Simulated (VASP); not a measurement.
# K2Ir4Pd (P1) in VASP: notebook

The runs below take K2Ir4Pd through single point, with PBE.

Program: VASP 6.6.1. These are calculated values, not measurements. Logs are shortened: lines on timing, memory, paths and dates and some standing lists are left out, and cuts for length are marked.

### 1 The cell of the first run

The typed cell holds 7 atoms: a = 6.591 Å, b = 6.591 Å, c = 3.833 Å, α = 90.00°, β = 90.00°, γ = 90.00°.

### 2 Single point, PBE

File INCAR:

```
ALGO = Normal
EDIFF = 1E-6
ENCUT = 400
GGA = PE
GGA_COMPAT = F
ISIF = 2
ISMEAR = -1
LASPH = T
LCHARG = F
LREAL = F
LWAVE = F
NBANDS = 41
NELM = 120
PREC = Accurate
SIGMA = 0.05
```

File KPOINTS:

```
k-points
0
Gamma
  2 2 4
```

File POSCAR:

```
K2Ir4Pd
1.0
    6.5907260000      0.0000000000      0.0000000000
    0.0000000000      6.5907260000      0.0000000000
    0.0000000000      0.0000000000      3.8331000000
Ir Pd K
4 1 2
Direct
    0.2460319243      0.2539296885     -0.0140570296
    0.7635007130      0.2459509013      0.0117695860
    0.7486204100      0.7485043378     -0.0075628082
    0.2452491577      0.7558613421     -0.0057548720
   -0.0025023040      0.0011833294      0.0258975764
    0.4992946149     -0.0077602983      0.5256001670
   -0.0092094558      0.4836637117      0.4806292557
```

Potentials or basis: VASP PAW PBE potentials, release 64 (Ir, Pd, K_sv).

On the command line:

```sh
$ cat potpaw_PBE.64/Ir/POTCAR potpaw_PBE.64/Pd/POTCAR potpaw_PBE.64/K_sv/POTCAR > POTCAR
$ mpirun -np 1 vasp_std > vasp.out
```

OUTCAR:

```text
EDIFF = 1E-6
   ENCUT = 400
   GGA = PE
   ISIF = 2
   ISMEAR = -1
   LASPH = T
   LREAL = F
   NELM = 120
   PREC = Accurate

 ion  position               nearest neighbor table
   1  0.246  0.254  0.986-   5 2.34   7 2.95   7 2.98   6 2.98   6 3.17   2 3.18   4 3.28   4 3.31
                             2 3.41
   2  0.764  0.246  0.012-   5 2.23   7 2.82   7 2.97   6 3.05   6 3.12   1 3.18   3 3.28   3 3.31
                             1 3.41
   3  0.749  0.749  0.992-   5 2.34   6 2.91   7 3.02   7 3.07   6 3.08   4 3.27   2 3.28   2 3.31
                             4 3.32
   4  0.245  0.756  0.994-   5 2.30   6 2.91   6 3.06   7 3.08   7 3.15   3 3.27   1 3.28   1 3.31
                             3 3.32
   5  0.997  0.001  0.026-   2 2.23   4 2.30   3 2.34   1 2.34
   6  0.499  0.992  0.526-   4 2.91   3 2.91   1 2.98   2 3.05   4 3.06   3 3.08   2 3.12   1 3.17

   7  0.991  0.484  0.481-   2 2.82   1 2.95   2 2.97   1 2.98   3 3.02   3 3.07   4 3.08   4 3.15

  LATTYP: Found a simple tetragonal cell.
 ALAT       =     6.5907260000
 C/A-ratio  =     0.5815899493

  Lattice vectors:

 A1 = (   6.5907260000,   0.0000000000,   0.0000000000)
 A2 = (   0.0000000000,   6.5907260000,   0.0000000000)
 A3 = (   0.0000000000,   0.0000000000,   3.8331000000)

Analysis of symmetry for initial positions (statically):
=====================================================================
 Subroutine PRICEL returns:
 Original cell was already a primitive cell.

 Routine SETGRP: Setting up the symmetry group for a
 simple tetragonal supercell.

 Subroutine GETGRP returns: Found  1 space group operations
 (whereof  1 operations were pure point group operations)
 out of a pool of 16 trial point group operations.

The static configuration has the point symmetry C_1 .

Analysis of symmetry for dynamics (positions and initial velocities):
=====================================================================
 Subroutine PRICEL returns:
 Original cell was already a primitive cell.

 Routine SETGRP: Setting up the symmetry group for a
 simple tetragonal supercell.

 Subroutine GETGRP returns: Found  1 space group operations
 (whereof  1 operations were pure point group operations)
 out of a pool of 16 trial point group operations.

The dynamic configuration has the point symmetry C_1 .

 Subroutine INISYM returns: Found  1 space group operations
 (whereof  1 operations are pure point group operations),
 and found     1 'primitive' translations

----------------------------------------------------------------------------------------

                                     Primitive cell

  volume of cell :     166.5009

  direct lattice vectors                    reciprocal lattice vectors
     6.590726000  0.000000000  0.000000000     0.151728353  0.000000000  0.000000000
     0.000000000  6.590726000  0.000000000     0.000000000  0.151728353  0.000000000
     0.000000000  0.000000000  3.833100000     0.000000000  0.000000000  0.260885445

  length of vectors
     6.590726000  6.590726000  3.833100000     0.151728353  0.151728353  0.260885445

  position of ions in fractional coordinates (direct lattice)
     0.246031924  0.253929689  0.985942970
     0.763500713  0.245950901  0.011769586
     0.748620410  0.748504338  0.992437192
     0.245249158  0.755861342  0.994245128
     0.997497696  0.001183329  0.025897576
     0.499294615  0.992239702  0.525600167
     0.990790544  0.483663712  0.480629256

  ion indices of the primitive-cell ions
   primitive index   ion index
                 1           1
                 2           2
                 3           3
                 4           4
                 5           5
                 6           6
                 7           7

----------------------------------------------------------------------------------------

 KPOINTS: k-points

Automatic generation of k-mesh.
 Grid dimensions read from file:
 generate k-points for:    2    2    4

 Generating k-lattice:

  Cartesian coordinates                     Fractional coordinates (reciprocal lattice)
     0.075864176  0.000000000  0.000000000     0.500000000  0.000000000  0.000000000
     0.000000000  0.075864176  0.000000000     0.000000000  0.500000000  0.000000000
     0.000000000  0.000000000  0.065221361     0.000000000  0.000000000  0.250000000

  Length of vectors
     0.075864176  0.075864176  0.065221361

  Shift w.r.t. Gamma in fractional coordinates (k-lattice)
     0.000000000  0.000000000  0.000000000

 Subroutine IBZKPT returns following result:
 ===========================================

 Found     12 irreducible k-points:

 Following reciprocal coordinates:
            Coordinates               Weight
  0.000000  0.000000  0.000000      1.000000
  0.500000  0.000000  0.000000      1.000000
  0.000000  0.500000  0.000000      1.000000
  0.500000  0.500000  0.000000      1.000000
  0.000000  0.000000  0.250000      2.000000
  0.500000  0.000000  0.250000      2.000000
  0.000000  0.500000  0.250000      2.000000
  0.500000  0.500000  0.250000      2.000000
  0.000000  0.000000  0.500000      1.000000
  0.500000  0.000000  0.500000      1.000000
  0.000000  0.500000  0.500000      1.000000
  0.500000  0.500000  0.500000      1.000000
   k-points           NKPTS =     12   k-points in BZ     NKDIM =     12   number of bands    NBANDS=     41
   number of dos      NEDOS =    301   number of ions     NIONS =      7
   total plane-waves  NPLWV =  64512
   dimension x,y,z NGX =    48 NGY =   48 NGZ =   28
   dimension x,y,z NGXF=    96 NGYF=   96 NGZF=   56
   ions per type =               4   1   2
   NGX,Y,Z   is equivalent  to a cutoff of  12.11, 12.11, 12.14 a.u.
   NGXF,Y,Z  is equivalent  to a cutoff of  24.22, 24.22, 24.29 a.u.
 SYSTEM =  unknown system
   PREC   = accura    normal or accurate (medium, high low for compatibility)
   ISTART =      0    job   : 0-new  1-cont  2-samecut
   ICHARG =      2    charge: 1-file 2-atom 10-const
   ISPIN  =      1    spin polarized calculation?
   LNONCOLLINEAR =      F non collinear calculations
   LSORBIT =      F    spin-orbit coupling
   LASPH  =      T    aspherical Exc in radial PAW
   ENCUT  =  400.0 eV  29.40 Ry    5.42 a.u.  10.75 10.75  6.25*2*pi/ulx,y,z
   NELM   =    120;   NELMIN=  2; NELMDL= -5     # of ELM steps
   EDIFF  = 0.1E-05   stopping-criterion for ELM
   LREAL  =      F    real-space projection
   EDIFFG = 0.1E-04   stopping-criterion for IOM
   NSW    =      0    number of steps for IOM
   IBRION =     -1    ionic relax: 0-MD 1-quasi-New 2-CG
   NFREE  =      0    steps in history (QN), initial steepest desc. (CG)
   ISIF   =      2    stress and relaxation
   ISYM   =      2    0-nonsym 1-usesym 2-fastsym
   POTIM  = 0.5000    time-step for ionic-motion
   TEBEG  =    0.0;   TEEND  =   0.0 temperature during run
   PSTRESS=    0.0 pullay stress
   NELECT =      64.0000    total number of electrons
   NUPDOWN=      -1.0000    fix difference up-down
   EMIN   =  10.00;   EMAX   =-10.00  energy-range for DOS
   EFERMI =   0.00;   METHOD = LEGACY
   ISMEAR =    -1;   SIGMA  =   0.05  broadening in eV -4-tet -1-fermi 0-gaus
   EFERMI_NEDOS =   21; number of points for ismear=-14 and -15
   IALGO  =     38    algorithm
   IMIX   =      4    mixing-type and parameters
     AMIX     =   0.40;   BMIX     =  1.00
     AMIX_MAG =   1.60;   BMIX_MAG =  1.00
  volume/ion in A,a.u.               =      23.79       160.51
  Fermi-wavevector in a.u.,A,eV,Ry     =   1.190317  2.249373 19.277474  1.416854
  Thomas-Fermi vector in A             =   2.326404
   LORBIT       =      0    0 simple, 1 ext, 2 COOP (PROOUT), +10 PAW based schemes
   GGA     = PE    functional components
   LHFCALC =     F    Hartree Fock is set to
   AEXX    =    0.0000 exact exchange contribution
   IVDW    =     0    specifies the selected vdW correction
   LEPSILON=     F    determine dielectric tensor
   LRPA    =     F    only Hartree local field effects (RPA)
 non-spin polarized calculation
  energy-cutoff  :      400.00
  volume of cell :      166.50
 maximum number of plane-waves:      3033
 NGX is ok and might be reduce to    48

 number of electron      64.0000004 magnetization

 Free energy of the ion-electron system (eV)
  ---------------------------------------------------
  ext. energy  EPLUGINS =         0.00000000
  ---------------------------------------------------
  free energy    TOTEN  =       -28.10344060 eV

  energy without entropy =      -28.01096196  energy(sigma->0) =      -28.05720128

 E-fermi :   2.9110     XC(G=0): -10.1434

 val. band max:        2.8981059272   @ k =   0.5000   0.0000   0.5000
 cond. band min:       2.9172474909   @ k =   0.0000   0.5000   0.5000
 fundamental gap:      0.0191415637
 Fermi energy:         2.9110365907

 k-point     1 :       0.0000    0.0000    0.0000
  band No.  band energies     occupation
      1     -25.7737      2.00000
      2     -25.7417      2.00000
      3      -9.5545      2.00000
      4      -9.5451      2.00000
      5      -9.4145      2.00000
      6      -9.3940      2.00000
[... 33 lines left out ...]
     40       6.3512      0.00000
     41       7.1227      0.00000

 k-point     2 :       0.5000    0.0000    0.0000
  band No.  band energies     occupation
      1     -25.7725      2.00000
      2     -25.7428      2.00000
      3      -9.5050      2.00000
      4      -9.4854      2.00000
      5      -9.4656      2.00000
      6      -9.4574      2.00000
[... 33 lines left out ...]
     40       8.4119      0.00000
     41       8.5042      0.00000

 k-point     3 :       0.0000    0.5000    0.0000
  band No.  band energies     occupation
      1     -25.7726      2.00000
      2     -25.7428      2.00000
      3      -9.5003      2.00000
      4      -9.4860      2.00000
      5      -9.4726      2.00000
      6      -9.4547      2.00000
[... 33 lines left out ...]
     40       8.3456      0.00000
     41       8.4952      0.00000

 k-point     4 :       0.5000    0.5000    0.0000
  band No.  band energies     occupation
      1     -25.7725      2.00000
      2     -25.7428      2.00000
      3      -9.5720      2.00000
      4      -9.5370      2.00000
      5      -9.4161      2.00000
      6      -9.3938      2.00000
[... 33 lines left out ...]
     40       8.8482      0.00000
     41       8.9380      0.00000

 k-point     5 :       0.0000    0.0000    0.2500
  band No.  band energies     occupation
      1     -25.7610      2.00000
      2     -25.7306      2.00000
      3      -9.5875      2.00000
      4      -9.5277      2.00000
      5      -9.4843      2.00000
      6      -9.4763      2.00000
[... 33 lines left out ...]
     40       6.3049      0.00000
     41       6.4540      0.00000

 k-point     6 :       0.5000    0.0000    0.2500
  band No.  band energies     occupation
      1     -25.7608      2.00000
      2     -25.7308      2.00000
      3      -9.5783      2.00000
      4      -9.5628      2.00000
      5      -9.4553      2.00000
      6      -9.4417      2.00000
[... 33 lines left out ...]
     40       7.0735      0.00000
     41       7.8137      0.00000

 k-point     7 :       0.0000    0.5000    0.2500
  band No.  band energies     occupation
      1     -25.7608      2.00000
      2     -25.7308      2.00000
      3      -9.5739      2.00000
      4      -9.5660      2.00000
      5      -9.4654      2.00000
      6      -9.4359      2.00000
[... 33 lines left out ...]
     40       7.0804      0.00000
     41       7.8023      0.00000

 k-point     8 :       0.5000    0.5000    0.2500
  band No.  band energies     occupation
      1     -25.7607      2.00000
      2     -25.7308      2.00000
      3      -9.5590      2.00000
      4      -9.5499      2.00000
      5      -9.4987      2.00000
      6      -9.4717      2.00000
[... 33 lines left out ...]
     40       8.4577      0.00000
     41       8.4980      0.00000

 k-point     9 :       0.0000    0.0000    0.5000
  band No.  band energies     occupation
      1     -25.7489      2.00000
      2     -25.7187      2.00000
      3      -9.8189      2.00000
      4      -9.6597      2.00000
      5      -9.4397      2.00000
      6      -9.4252      2.00000
[... 33 lines left out ...]
     40       6.1455      0.00000
     41       6.6847      0.00000

 k-point    10 :       0.5000    0.0000    0.5000
  band No.  band energies     occupation
      1     -25.7489      2.00000
      2     -25.7187      2.00000
      3      -9.7462      2.00000
      4      -9.7290      2.00000
      5      -9.4364      2.00000
      6      -9.4202      2.00000
[... 33 lines left out ...]
     40       5.9652      0.00000
     41       6.3446      0.00000

 k-point    11 :       0.0000    0.5000    0.5000
  band No.  band energies     occupation
      1     -25.7489      2.00000
      2     -25.7187      2.00000
      3      -9.7445      2.00000
      4      -9.7309      2.00000
      5      -9.4378      2.00000
      6      -9.4195      2.00000
[... 33 lines left out ...]
     40       5.8797      0.00000
     41       6.4071      0.00000

 k-point    12 :       0.5000    0.5000    0.5000
  band No.  band energies     occupation
      1     -25.7489      2.00000
      2     -25.7187      2.00000
      3      -9.7388      2.00000
      4      -9.7294      2.00000
      5      -9.4364      2.00000
      6      -9.4196      2.00000
[... 33 lines left out ...]
     40       5.9064      0.00000
     41       6.3395      0.00000

------------------------ aborting loop because EDIFF is reached ----------------------------------------

  FORCE on cell =-STRESS in cart. coord.  units (eV):
  Direction    XX          YY          ZZ          XY          YZ          ZX
  --------------------------------------------------------------------------------------
  -------------------------------------------------------------------------------------
  Total        5.7124219      5.9293744      4.5170637     -1.7438021      0.1078653      0.0239996
  in kB       54.9685387     57.0561938     43.4660457    -16.7799671      1.0379481      0.2309396
  external PRESSURE =      51.8302594 kB  Pullay stress =       0.0000000 kB

 VOLUME and BASIS-vectors are now :
 -----------------------------------------------------------------------------
  energy-cutoff  :      400.00
  volume of cell :      166.50
      direct lattice vectors                 reciprocal lattice vectors
     6.590726000  0.000000000  0.000000000     0.151728353  0.000000000  0.000000000
     0.000000000  6.590726000  0.000000000     0.000000000  0.151728353  0.000000000
     0.000000000  0.000000000  3.833100000     0.000000000  0.000000000  0.260885445

 POSITION                                       TOTAL-FORCE (eV/Angst)
 -----------------------------------------------------------------------------------
      1.62153      1.67358      3.77922         2.231552      1.935365      0.173826
      5.03202      1.62099      0.04511        -3.607427      2.845874     -0.470760
      4.93395      4.93319      3.80411        -1.818443     -2.250262      0.147637
      1.61637      4.98167      3.81104         1.870558     -2.615589     -0.025261
      6.57423      0.00780      0.09927         0.933873     -1.011636      0.462972
      3.29071      6.53958      2.01468         0.050600      0.380969     -0.749913
      6.53003      3.18769      1.84230         0.339288      0.715279      0.461498
 -----------------------------------------------------------------------------------
    total drift:                                0.000202      0.000023     -0.000130

  FREE ENERGIE OF THE ION-ELECTRON SYSTEM (eV)
  ---------------------------------------------------
  free  energy   TOTEN  =       -28.1034406031 eV

  energy  without entropy=      -28.0109619641  energy(sigma->0) =      -28.05720128
```

Run time: 2 min. Hardware: 1 thread of Intel Xeon (Emerald Rapids), shared host; peak memory 0.26 GiB.

What came out:

```yaml
Free_energy: -28.1034 eV
Pressure: 5.2 GPa
Largest_force: 4.619 eV/Å
Band_gap_on_the_k_mesh: zero (bands 32 and 33 overlap by 0.77 eV)
```

Forces in eV/Å, atoms in the order of the input:
```
Ir   2.232  1.935  0.174
Ir  -3.607  2.846 -0.471
Ir  -1.818 -2.250  0.148
Ir   1.871 -2.616 -0.025
Pd   0.934 -1.012  0.463
K    0.051  0.381 -0.750
K    0.339  0.715  0.461
```

Stress tensor (GPa, compression positive):
```
 5.50 -1.68  0.02
-1.68  5.71  0.10
 0.02  0.10  4.35
```

Caveat: the k points lie up to 0.48 Å⁻¹ apart, too coarse for converged energies and pressures of a metal; spin-orbit coupling is left out, which moves the levels of the heavy elements; forces of over 1 eV/Å act on the atoms, so gaps and moduli don't describe the material at rest.

### 3 Single point, PBE

File INCAR:

```
SYSTEM = K2Ir4Pd
ALGO = Normal ; EDIFF = 1E-6
ENCUT = 400 ; GGA = PE
GGA_COMPAT = .FALSE. ; ISIF = 2
ISMEAR = -1 ; LASPH = .TRUE.
LCHARG = .FALSE. ; LREAL = .FALSE.
LWAVE = .FALSE. ; NBANDS = 41
NELM = 120 ; PREC = Accurate
SIGMA = 0.05
```

File KPOINTS:

```
k-points
0
G
  2 2 4
  0 0 0
```

File POSCAR:

```
K2Ir4Pd
1.0
    6.5907260000      0.0000000000      0.0000000000
    0.0000000000      6.5907260000      0.0000000000
    0.0000000000      0.0000000000      3.8331000000
Ir Pd K
4 1 2
Direct
    0.2586877379      0.2695238734     -0.0199441705
    0.7517085371      0.2606143845      0.0155341629
    0.7345124042      0.7333852143     -0.0105749915
    0.2564492895      0.7436767968     -0.0085486943
    0.0014930070     -0.0040356707      0.0410307584
    0.4994006730     -0.0076411916      0.5245746263
   -0.0101409162      0.4832273410      0.4794437922
```

Potentials or basis: VASP PAW PBE potentials, release 64 (Ir, Pd, K_sv).

On the command line:

```sh
$ cat potpaw_PBE.64/Ir/POTCAR potpaw_PBE.64/Pd/POTCAR potpaw_PBE.64/K_sv/POTCAR > POTCAR
$ mpirun -np 1 vasp_std > vasp.out
```

Wall time 96 s (1 thread of Intel Xeon (Emerald Rapids), shared host); peak memory 0.26 GiB.

Results (log left out):

* Free energy: -29.4484 eV
* Pressure: -1.7 GPa
* Largest force: 2.645 eV/Å
* Band gap on the k mesh: zero (bands 32 and 33 overlap by 0.57 eV)

Forces in eV/Å, atoms in the order of the input:
```
Ir   1.446  1.154  0.403
Ir  -2.108  1.193 -0.595
Ir  -1.085 -1.559  0.307
Ir   1.397 -2.246  0.005
Pd  -0.152  0.324  0.147
K    0.078  0.448 -0.739
K    0.423  0.685  0.473
```

Stress tensor (GPa, compression positive):
```
-3.85 -1.09  0.05
-1.09 -4.15  0.22
 0.05  0.22  2.99
```

Levels at points of the mesh, in eV from the Fermi level:
```
           k point  band 28  band 29  band 30  band 31  band 32  band 33  band 34  band 35  band 36  band 37
(0.00, 0.00, 0.00)    -0.76    -0.32    -0.22    -0.13     0.08     0.17     0.54     0.70     1.38     1.44
(0.50, 0.00, 0.00)    -0.61    -0.56    -0.42    -0.36    -0.33    -0.29     0.32     0.34     1.39     1.83
(0.00, 0.50, 0.00)    -0.56    -0.50    -0.37    -0.33    -0.31    -0.29     0.31     0.36     1.45     1.78
(0.50, 0.50, 0.00)    -0.94    -0.75    -0.66    -0.58    -0.52    -0.33    -0.21     0.11     0.18     0.50
(0.00, 0.00, 0.50)    -0.05     0.04     0.12     0.18     0.24     0.39     0.57     0.92     1.51     1.66
(0.50, 0.00, 0.50)    -0.44    -0.15     0.10     0.12     0.20     0.23     0.26     0.37     1.83     1.94
(0.00, 0.50, 0.50)    -0.44    -0.08     0.11     0.13     0.20     0.23     0.29     0.38     1.84     2.06
(0.50, 0.50, 0.50)    -0.66    -0.48    -0.17    -0.12    -0.04     0.15     0.25     0.41     0.51     0.60
```

Caveat: the k points lie up to 0.48 Å⁻¹ apart, too coarse for converged energies and pressures of a metal; spin-orbit coupling is left out, which moves the levels of the heavy elements; forces of over 1 eV/Å act on the atoms, so gaps and moduli don't describe the material at rest.

The gap in the log of VASP goes by the Fermi energy; the results here count the filled bands.